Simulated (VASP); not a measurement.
# Be3ZnSe4 (P-43m) in VASP: further runs

The runs below take Be3ZnSe4 through single point, with PBE.

Everything below comes from runs of VASP 6.6.1. Logs are shortened: lines on timing, memory, paths and dates and some standing lists are left out, and cuts for length are marked.

### Step 1. The cell of the first run

Symmetry: P-43m, No. 215, cubic system. The conventional cell has a = 5.331 Å, b = 5.331 Å, c = 5.331 Å, α = 90.00°, β = 90.00°, γ = 90.00°. Within 3.0 Å of Be (site symmetry -42m) lie 4 Se at 2.27 Å. Within 3.2 Å of Zn (site symmetry -43m) lie 4 Se at 2.43 Å. Within 3.0 Å of Se (site symmetry 3m) lie 3 Be at 2.27 Å and 1 Zn at 2.43 Å.

The cell was generated, and may not be a known phase.

### Step 2. Single point, PBE

File INCAR:

```
PREC     = Accurate       # precision mode
ENCUT    = 600            # plane-wave cutoff, eV
EDIFF    = 1E-6           # SCF threshold, eV
ISMEAR   = 0              # smearing method
SIGMA    = 0.15           # smearing width, eV
LREAL    = False          # projectors in reciprocal space
LASPH    = True           # aspherical terms in the spheres
NELM     = 120            # most SCF steps
ALGO     = Normal         # electronic algorithm
ISIF     = 2              # what is computed and relaxed
LWAVE    = False          # write WAVECAR
LCHARG   = False          # write CHGCAR
GGA      = PE             # functional
NBANDS   = 31             # bands
GGA_COMPAT= False
```

File KPOINTS:

```
regular mesh
0
Gamma
  2 2 2
```

File POSCAR:

```
Be3ZnSe4
1.0
    5.3311747351      0.0000000000      0.0000000000
    0.0000000000      5.3311747351      0.0000000000
    0.0000000000      0.0000000000      5.3311747351
Be Zn Se
3 1 4
Direct
    0.0000000000      0.0000000000      0.5000000000
    0.0000000000      0.5000000000      0.0000000000
    0.5000000000      0.0000000000      0.0000000000
    0.5000000000      0.5000000000      0.5000000000
    0.7627931849      0.7627931849      0.2372068151
    0.7627931849      0.2372068151      0.7627931849
    0.2372068151      0.7627931849      0.7627931849
    0.2372068151      0.2372068151      0.2372068151
```

Potentials or basis: VASP PAW PBE potentials, release 64 (Be, Zn, Se).

Started as:

```bash
$ cat potpaw_PBE.64/Be/POTCAR potpaw_PBE.64/Zn/POTCAR potpaw_PBE.64/Se/POTCAR > POTCAR
$ mpirun -np 1 vasp_std > vasp.out
```

OUTCAR:

```text
PREC = Accurate
   ENCUT = 600
   EDIFF = 1E-6
   ISMEAR = 0
   LREAL = False
   LASPH = True
   NELM = 120
   ISIF = 2
   GGA = PE

 ion  position               nearest neighbor table
   1  0.000  0.000  0.500-   5 2.27   6 2.27   7 2.27   8 2.27
   2  0.000  0.500  0.000-   5 2.27   6 2.27   7 2.27   8 2.27
   3  0.500  0.000  0.000-   5 2.27   6 2.27   7 2.27   8 2.27
   4  0.500  0.500  0.500-   5 2.43   6 2.43   7 2.43   8 2.43
   5  0.763  0.763  0.237-   1 2.27   2 2.27   3 2.27   4 2.43
   6  0.763  0.237  0.763-   1 2.27   2 2.27   3 2.27   4 2.43
   7  0.237  0.763  0.763-   1 2.27   2 2.27   3 2.27   4 2.43
   8  0.237  0.237  0.237-   1 2.27   2 2.27   3 2.27   4 2.43

  LATTYP: Found a simple cubic cell.
 ALAT       =     5.3311747351

  Lattice vectors:

 A1 = (   5.3311747351,   0.0000000000,   0.0000000000)
 A2 = (   0.0000000000,   5.3311747351,   0.0000000000)
 A3 = (   0.0000000000,   0.0000000000,   5.3311747351)

Analysis of symmetry for initial positions (statically):
=====================================================================
 Subroutine PRICEL returns:
 Original cell was already a primitive cell.

 Routine SETGRP: Setting up the symmetry group for a
 simple cubic supercell.

 Subroutine GETGRP returns: Found 24 space group operations
 (whereof 24 operations were pure point group operations)
 out of a pool of 48 trial point group operations.

The static configuration has the point symmetry T_d .

Analysis of symmetry for dynamics (positions and initial velocities):
=====================================================================
 Subroutine PRICEL returns:
 Original cell was already a primitive cell.

 Routine SETGRP: Setting up the symmetry group for a
 simple cubic supercell.

 Subroutine GETGRP returns: Found 24 space group operations
 (whereof 24 operations were pure point group operations)
 out of a pool of 48 trial point group operations.

The dynamic configuration has the point symmetry T_d .

 Subroutine INISYM returns: Found 24 space group operations
 (whereof 24 operations are pure point group operations),
 and found     1 'primitive' translations

----------------------------------------------------------------------------------------

                                     Primitive cell

  volume of cell :     151.5196

  direct lattice vectors                    reciprocal lattice vectors
     5.331174735  0.000000000  0.000000000     0.187575919  0.000000000  0.000000000
     0.000000000  5.331174735  0.000000000     0.000000000  0.187575919  0.000000000
     0.000000000  0.000000000  5.331174735     0.000000000  0.000000000  0.187575919

  length of vectors
     5.331174735  5.331174735  5.331174735     0.187575919  0.187575919  0.187575919

  position of ions in fractional coordinates (direct lattice)
     0.000000000  0.000000000  0.500000000
     0.000000000  0.500000000  0.000000000
     0.500000000  0.000000000  0.000000000
     0.500000000  0.500000000  0.500000000
     0.762793185  0.762793185  0.237206815
     0.762793185  0.237206815  0.762793185
     0.237206815  0.762793185  0.762793185
     0.237206815  0.237206815  0.237206815

  ion indices of the primitive-cell ions
   primitive index   ion index
                 1           1
                 2           2
                 3           3
                 4           4
                 5           5
                 6           6
                 7           7
                 8           8

----------------------------------------------------------------------------------------

 KPOINTS: regular mesh

Automatic generation of k-mesh.
 Grid dimensions read from file:
 generate k-points for:    2    2    2

 Generating k-lattice:

  Cartesian coordinates                     Fractional coordinates (reciprocal lattice)
     0.093787959  0.000000000  0.000000000     0.500000000  0.000000000  0.000000000
     0.000000000  0.093787959  0.000000000     0.000000000  0.500000000  0.000000000
     0.000000000  0.000000000  0.093787959     0.000000000  0.000000000  0.500000000

  Length of vectors
     0.093787959  0.093787959  0.093787959

  Shift w.r.t. Gamma in fractional coordinates (k-lattice)
     0.000000000  0.000000000  0.000000000

 Subroutine IBZKPT returns following result:
 ===========================================

 Found      4 irreducible k-points:

 Following reciprocal coordinates:
            Coordinates               Weight
  0.000000  0.000000  0.000000      1.000000
  0.500000  0.000000  0.000000      3.000000
  0.500000  0.500000  0.000000      3.000000
  0.500000  0.500000  0.500000      1.000000
   k-points           NKPTS =      4   k-points in BZ     NKDIM =      4   number of bands    NBANDS=     31
   number of dos      NEDOS =    301   number of ions     NIONS =      8
   total plane-waves  NPLWV = 110592
   dimension x,y,z NGX =    48 NGY =   48 NGZ =   48
   dimension x,y,z NGXF=    96 NGYF=   96 NGZF=   96
   ions per type =               3   1   4
   NGX,Y,Z   is equivalent  to a cutoff of  14.97, 14.97, 14.97 a.u.
   NGXF,Y,Z  is equivalent  to a cutoff of  29.94, 29.94, 29.94 a.u.
 SYSTEM =  unknown system
   PREC   = accura    normal or accurate (medium, high low for compatibility)
   ISTART =      0    job   : 0-new  1-cont  2-samecut
   ICHARG =      2    charge: 1-file 2-atom 10-const
   ISPIN  =      1    spin polarized calculation?
   LNONCOLLINEAR =      F non collinear calculations
   LSORBIT =      F    spin-orbit coupling
   LASPH  =      T    aspherical Exc in radial PAW
   ENCUT  =  600.0 eV  44.10 Ry    6.64 a.u.  10.65 10.65 10.65*2*pi/ulx,y,z
   NELM   =    120;   NELMIN=  2; NELMDL= -5     # of ELM steps
   EDIFF  = 0.1E-05   stopping-criterion for ELM
   LREAL  =      F    real-space projection
   EDIFFG = 0.1E-04   stopping-criterion for IOM
   NSW    =      0    number of steps for IOM
   IBRION =     -1    ionic relax: 0-MD 1-quasi-New 2-CG
   NFREE  =      0    steps in history (QN), initial steepest desc. (CG)
   ISIF   =      2    stress and relaxation
   ISYM   =      2    0-nonsym 1-usesym 2-fastsym
   POTIM  = 0.5000    time-step for ionic-motion
   TEBEG  =    0.0;   TEEND  =   0.0 temperature during run
   PSTRESS=    0.0 pullay stress
   NELECT =      42.0000    total number of electrons
   NUPDOWN=      -1.0000    fix difference up-down
   EMIN   =  10.00;   EMAX   =-10.00  energy-range for DOS
   EFERMI =   0.00;   METHOD = LEGACY
   ISMEAR =     0;   SIGMA  =   0.15  broadening in eV -4-tet -1-fermi 0-gaus
   EFERMI_NEDOS =   21; number of points for ismear=-14 and -15
   IALGO  =     38    algorithm
   IMIX   =      4    mixing-type and parameters
     AMIX     =   0.40;   BMIX     =  1.00
     AMIX_MAG =   1.60;   BMIX_MAG =  1.00
  volume/ion in A,a.u.               =      18.94       127.81
  Fermi-wavevector in a.u.,A,eV,Ry     =   1.067419  2.017130 15.502257  1.139384
  Thomas-Fermi vector in A             =   2.203035
   LORBIT       =      0    0 simple, 1 ext, 2 COOP (PROOUT), +10 PAW based schemes
   GGA     = PE    functional components
   LHFCALC =     F    Hartree Fock is set to
   AEXX    =    0.0000 exact exchange contribution
   IVDW    =     0    specifies the selected vdW correction
   LEPSILON=     F    determine dielectric tensor
   LRPA    =     F    only Hartree local field effects (RPA)
 non-spin polarized calculation
 Gauss-broadening in eV      SIGMA  =   0.15
  energy-cutoff  :      600.00
  volume of cell :      151.52
 maximum number of plane-waves:      5078
 NGX is ok and might be reduce to    48

 number of electron      42.0000015 magnetization

 Free energy of the ion-electron system (eV)
  ---------------------------------------------------
  ext. energy  EPLUGINS =         0.00000000
  ---------------------------------------------------
  free energy    TOTEN  =       -32.12771908 eV

  energy without entropy =      -32.12771908  energy(sigma->0) =      -32.12771908

 E-fermi :   3.3651     XC(G=0):  -9.2923

 val. band max:        2.6498179913   @ k =   0.0000   0.0000   0.0000
 cond. band min:       5.3912754045   @ k =   0.0000   0.0000   0.0000
 fundamental gap:      2.7414574132
 Fermi energy:         3.3650964370

 k-point     1 :       0.0000    0.0000    0.0000
  band No.  band energies     occupation
      1     -10.8480      2.00000
      2      -9.3341      2.00000
      3      -9.3341      2.00000
      4      -9.3341      2.00000
      5      -3.5909      2.00000
      6      -3.5909      2.00000
[... 23 lines left out ...]
     30       7.8887      0.00000
     31       7.8887      0.00000

 k-point     2 :       0.5000    0.0000    0.0000
  band No.  band energies     occupation
      1     -10.2864      2.00000
      2     -10.0910      2.00000
      3      -9.3138      2.00000
      4      -9.3138      2.00000
      5      -3.6823      2.00000
      6      -3.5277      2.00000
[... 23 lines left out ...]
     30       9.8570      0.00000
     31      10.0801      0.00000

 k-point     3 :       0.5000    0.5000    0.0000
  band No.  band energies     occupation
      1      -9.9107      2.00000
      2      -9.7391      2.00000
      3      -9.7391      2.00000
      4      -9.6601      2.00000
      5      -3.6195      2.00000
      6      -3.6195      2.00000
[... 23 lines left out ...]
     30       9.4872      0.00000
     31       9.7535      0.00000

 k-point     4 :       0.5000    0.5000    0.5000
  band No.  band energies     occupation
      1      -9.7817      2.00000
      2      -9.7014      2.00000
      3      -9.7014      2.00000
      4      -9.7014      2.00000
      5      -3.5280      2.00000
      6      -3.5280      2.00000
[... 23 lines left out ...]
     30       8.8708      0.00000
     31       8.9859      0.00000

------------------------ aborting loop because EDIFF is reached ----------------------------------------

  FORCE on cell =-STRESS in cart. coord.  units (eV):
  Direction    XX          YY          ZZ          XY          YZ          ZX
  --------------------------------------------------------------------------------------
  -------------------------------------------------------------------------------------
  Total        0.1320600      0.1320600      0.1320600      0.0000000      0.0000000      0.0000000
  in kB        1.3964111      1.3964111      1.3964111      0.0000000      0.0000000      0.0000000
  external PRESSURE =       1.3964111 kB  Pullay stress =       0.0000000 kB

 VOLUME and BASIS-vectors are now :
 -----------------------------------------------------------------------------
  energy-cutoff  :      600.00
  volume of cell :      151.52
      direct lattice vectors                 reciprocal lattice vectors
     5.331174735  0.000000000  0.000000000     0.187575919  0.000000000  0.000000000
     0.000000000  5.331174735  0.000000000     0.000000000  0.187575919  0.000000000
     0.000000000  0.000000000  5.331174735     0.000000000  0.000000000  0.187575919

 POSITION                                       TOTAL-FORCE (eV/Angst)
 -----------------------------------------------------------------------------------
      0.00000      0.00000      2.66559        -0.000000     -0.000000     -0.000000
      0.00000      2.66559      0.00000        -0.000000     -0.000000     -0.000000
      2.66559      0.00000      0.00000        -0.000000     -0.000000     -0.000000
      2.66559      2.66559      2.66559        -0.000000     -0.000000     -0.000000
      4.06658      4.06658      1.26459         0.009274      0.009274     -0.009274
      4.06658      1.26459      4.06658         0.009274     -0.009274      0.009274
      1.26459      4.06658      4.06658        -0.009274      0.009274      0.009274
      1.26459      1.26459      1.26459        -0.009274     -0.009274     -0.009274
 -----------------------------------------------------------------------------------
    total drift:                                0.000000      0.000000      0.000000

  FREE ENERGIE OF THE ION-ELECTRON SYSTEM (eV)
  ---------------------------------------------------
  free  energy   TOTEN  =       -32.1277190791 eV

  energy  without entropy=      -32.1277190791  energy(sigma->0) =      -32.12771908
```

It took 31 s on 1 thread of Intel Xeon 8259CL, shared host; peak memory 0.32 GiB.

Results:

* Free energy: -32.1277 eV
* Pressure: 0.1 GPa
* Largest force: 0.016 eV/Å
* Band gap on the k mesh: 2.74 eV

Forces in eV/Å, atoms in the order of the input:
```
Be   0.000  0.000  0.000
Be   0.000  0.000  0.000
Be   0.000  0.000  0.000
Zn   0.000  0.000  0.000
Se   0.009  0.009 -0.009
Se   0.009 -0.009  0.009
Se  -0.009  0.009  0.009
Se  -0.009 -0.009 -0.009
```

Levels at points of the mesh, in eV from the valence-band top:
```
           k point  band 19  band 20  band 21  band 22  band 23  band 24
(0.00, 0.00, 0.00)     0.00     0.00     0.00     2.74     2.74     2.74
(0.50, 0.00, 0.00)    -1.73    -1.15    -1.15     3.51     4.02     4.93
(0.50, 0.50, 0.00)    -1.07    -0.78    -0.78     4.47     4.61     4.61
(0.50, 0.50, 0.50)    -0.57    -0.57    -0.57     3.06     3.79     3.79
```

Caveat: the k points lie up to 0.59 Å⁻¹ apart.

### Step 3. Single point, PBE

This run uses another cell than the first one, of 18.81 Å³/atom.

File INCAR:

```
SYSTEM = Be3ZnSe4
PREC = Accurate
ENCUT = 600
EDIFF = 1E-6
ISMEAR = 0
SIGMA = 0.15
LREAL = .FALSE.
LASPH = .TRUE.
NELM = 120
ALGO = Normal
ISIF = 2
LWAVE = .FALSE.
LCHARG = .TRUE.
GGA = PE
LELF = .TRUE.
LVHAR = .TRUE.
NBANDS = 31
GGA_COMPAT = .FALSE.
```

File KPOINTS:

```
Automatic mesh
0
G
  3 3 3
  0 0 0
```

File POSCAR:

```
Be3ZnSe4
1.0
    5.3189741336      0.0000000000      0.0000000000
    0.0000000000      5.3189741336      0.0000000000
    0.0000000000      0.0000000000      5.3189741336
Be Zn Se
3 1 4
Direct
    0.5000000000      0.5000000000      0.0000000000
    0.5000000000      0.0000000000      0.5000000000
    0.0000000000      0.5000000000      0.5000000000
    0.0000000000      0.0000000000      0.0000000000
    0.2629315210      0.7370684790      0.7370684790
    0.7370684790      0.7370684790      0.2629315210
    0.7370684790      0.2629315210      0.7370684790
    0.2629315210      0.2629315210      0.2629315210
```

Potentials or basis: VASP PAW PBE potentials, release 64 (Be, Zn, Se).

Started as:

```bash
$ cat potpaw_PBE.64/Be/POTCAR potpaw_PBE.64/Zn/POTCAR potpaw_PBE.64/Se/POTCAR > POTCAR
$ mpirun -np 1 vasp_std > vasp.out
```

It took 33 s on 1 thread of Intel Xeon 8259CL, shared host; peak memory 0.26 GiB.

The run converged. Its results:

```yaml
Free_energy: -32.3662 eV
Pressure: 0.3 GPa
Largest_force: 0.004 eV/Å
Band_gap_on_the_k_mesh: 2.74 eV
```

Forces in eV/Å, atoms in the order of the input:
```
Be   0.000  0.000  0.000
Be   0.000  0.000  0.000
Be   0.000  0.000  0.000
Zn   0.000  0.000  0.000
Se  -0.003  0.003  0.003
Se   0.003  0.003 -0.003
Se   0.003 -0.003  0.003
Se  -0.003 -0.003 -0.003
```

Levels at points of the mesh, in eV from the valence-band top:
| k point | band 17 | band 18 | band 19 | band 20 | band 21 | band 22 | band 23 | band 24 | band 25 | band 26 |
| --- | --- | --- | --- | --- | --- | --- | --- | --- | --- | --- |
| (0.00, 0.00, 0.00) | -2.42 | -2.42 | 0.00 | 0.00 | 0.00 | 2.74 | 2.74 | 2.74 | 2.94 | 3.53 |

Caveat: an odd mesh through Γ misses points on the zone boundary, where band edges can lie.

(Part 1 of 2 ends here.)
